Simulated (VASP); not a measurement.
Set up this calculation in VASP 6.6.1, as the native input.

```
Task                   : single point
Functional             : PBE
Potentials or basis    : VASP PAW PBE potentials, release 64 (Sr_sv, Er_3), 4f in core
Cutoff                 : 500 eV
k mesh                 : 3 × 3 × 3
Occupations            : gaussian, width 0.1 eV
Spin                   : no spin polarisation
Dipole correction      : no
Further INCAR settings : ALGO = Normal; EDIFF = 1e-06; NBANDS = 32
```

The structure of Sr4Er lies in POSCAR:

```
Sr4Er
1.0
    3.1625710300      1.8259112400      4.0582273700
   -3.1625710300      1.8259112400      4.0582273700
    0.0000000000     -3.6518224800      4.0582273700
Sr Er
4 1
Direct
    0.5000000000      0.5000000000      0.0000000000
    0.0000000000      0.5000000000      0.5000000000
    0.5000000000      0.0000000000      0.5000000000
    0.0000000000      0.0000000000      0.0000000000
    0.5000000000      0.5000000000      0.5000000000
```

The cell was generated, and may not be a known phase.

These files were run (other wordings do the same):

INCAR

```
ALGO = Normal ; EDIFF = 1E-6
ENCUT = 500 ; GGA = PE
GGA_COMPAT = False ; ISIF = 2
ISMEAR = 0 ; LASPH = True
LCHARG = False ; LMAXMIX = 6
LREAL = False ; LWAVE = False
NBANDS = 32 ; NELM = 200
PREC = Accurate ; SIGMA = 0.1
```

KPOINTS

```
k-points
0
Gamma
  3 3 3
```

Potentials or basis: VASP PAW PBE potentials, release 64 (Sr_sv, Er_3), 4f in core.

Launch:

```console
$ cat potpaw_PBE.64/Sr_sv/POTCAR potpaw_PBE.64/Er_3/POTCAR > POTCAR
$ mpirun -np 1 vasp_std > vasp.out
```

Results of the run:

```
Pressure               : 22.9 GPa
Band gap on the k mesh : zero (an odd number of electrons rules out a gap without spin polarisation)
```

Caveat: the k points lie up to 0.42 Å⁻¹ apart, too coarse for converged energies and pressures of a metal; spin-orbit coupling is left out, which moves the levels of the heavy elements; the 4f electrons are frozen in the core, so they carry no moment and show no levels.

Wall time 15 s on 1 thread of Intel(R) Xeon(R) 6975P-C (Granite Rapids), on a shared host, peak memory 0.24 GiB.
